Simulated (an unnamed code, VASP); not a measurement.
**AlB2P3: VASP beside the unnamed code**

Contents of INCAR:

```
SYSTEM = AlB2P3
ALGO = Normal
EDIFF = 1E-6
EDIFFG = -0.01
ENCUT = 600
GGA = PE
IBRION = 2
ISIF = 3
ISMEAR = 0
LASPH = .TRUE.
LCHARG = .FALSE.
LREAL = .FALSE.
LWAVE = .FALSE.
NELM = 80
NSW = 100
PREC = Accurate
SIGMA = 0.02
```

Contents of KPOINTS:

```
k-points
0
G
  6 6 6
  0 0 0
```

Contents of POSCAR:

```
AlB2P3
1.0
    5.9475300010      0.0000000000      0.0000000000
   -2.9737650005      5.1507120706      0.0000000000
    0.0000000000      0.0000000000      5.7264139844
Al B P
2 4 6
Direct
    0.6666666667      0.3333333333      0.0039178513
    0.3333333333      0.6666666667      0.0039178513
    0.0000000000      0.0000000000      0.9948149332
    0.3220859519      0.0000000000      0.5029879584
    0.0000000000      0.3220859519      0.5029879584
    0.6779140481      0.6779140481      0.5029879584
    0.0000000000      0.0000000000      0.3606145975
    0.6666666667      0.3333333333      0.4109119179
    0.3333333333      0.6666666667      0.4109119179
    0.2949247587      0.0000000000      0.8519823719
    0.0000000000      0.2949247587      0.8519823719
    0.7050752413      0.7050752413      0.8519823719
```

Input for the unnamed code:

```yaml
crystal:
  lattice:
    - [5.947530001, 0.0, 0.0]
    - [-2.9737650005, 5.1507120706, 0.0]
    - [0.0, 0.0, 5.7264139844]
  atoms:
    - { symbol: Al, position: [0.6666666667, 0.3333333333, 0.0039178513] }
    - { symbol: Al, position: [0.3333333333, 0.6666666667, 0.0039178513] }
    - { symbol: B, position: [0.0, 0.0, 0.9948149332] }
    - { symbol: B, position: [0.3220859519, 0.0, 0.5029879584] }
    - { symbol: B, position: [0.0, 0.3220859519, 0.5029879584] }
    - { symbol: B, position: [0.6779140481, 0.6779140481, 0.5029879584] }
    - { symbol: P, position: [0.0, 0.0, 0.3606145975] }
    - { symbol: P, position: [0.6666666667, 0.3333333333, 0.4109119179] }
    - { symbol: P, position: [0.3333333333, 0.6666666667, 0.4109119179] }
    - { symbol: P, position: [0.2949247587, 0.0, 0.8519823719] }
    - { symbol: P, position: [0.0, 0.2949247587, 0.8519823719] }
    - { symbol: P, position: [0.7050752413, 0.7050752413, 0.8519823719] }
basis:
  ecutwfc: 420
kpoints:
  mp_grid: { grid: [6, 6, 6] }
hamiltonian:
  xc: pbe
scf:
  occupations: { method: gaussian, width: 0.02 }
output:
  forces: true
  stress: true
  eigenvalues: true
relax:
  adjacent_minimum: "off"
  f_tol: 0.01
  max_steps: 80
  cell: { stress_tol: 0.05 }
```

Alike in both runs: task relaxation of cell and atoms; functional PBE; k mesh 6 × 6 × 6; occupations gaussian, width 0.02 eV; no spin polarisation.

|  | VASP | unnamed code |
| --- | --- | --- |
| version | VASP 6.6.1 | unnamed code |
| potentials or method | VASP PAW PBE potentials, release 64 (Al, B, P) | scalar-relativistic, plane waves, PAW |
| plane-wave cutoff (eV) | 600 | 420 |
| valence electrons in the cell | 48 | 48 |

The unnamed code gave:

```
gap on the k mesh at the Fermi level, each at its own relaxed structure (eV)  : 0.96
relaxed volume (Å³/atom)                                                      : 14.63
relaxed length of the cell vector where the two differ most in proportion (Å) : 5.728
```

Question: Estimate VASP's values.

Answer: gap on the k mesh at the Fermi level, each at its own relaxed structure (eV): 0.96; relaxed volume (Å³/atom): 14.60; relaxed length of the cell vector where the two differ most in proportion (Å): 5.723.

Cost of the runs:

- unnamed code: 161 s of wall time on 1 thread of an Intel Xeon at 2.5 GHz (Skylake/Cascade Lake), started by `dft run input.yaml --threads 1 --pin off --max-ram 2560MiB --backend cpu --events-out ev --progress --plain --runs-dir out`.

Each run was timed once on a host shared with other jobs, which can slow it. The unnamed code's time covers its whole relaxation, of 4 steps. The unnamed code was a development build.
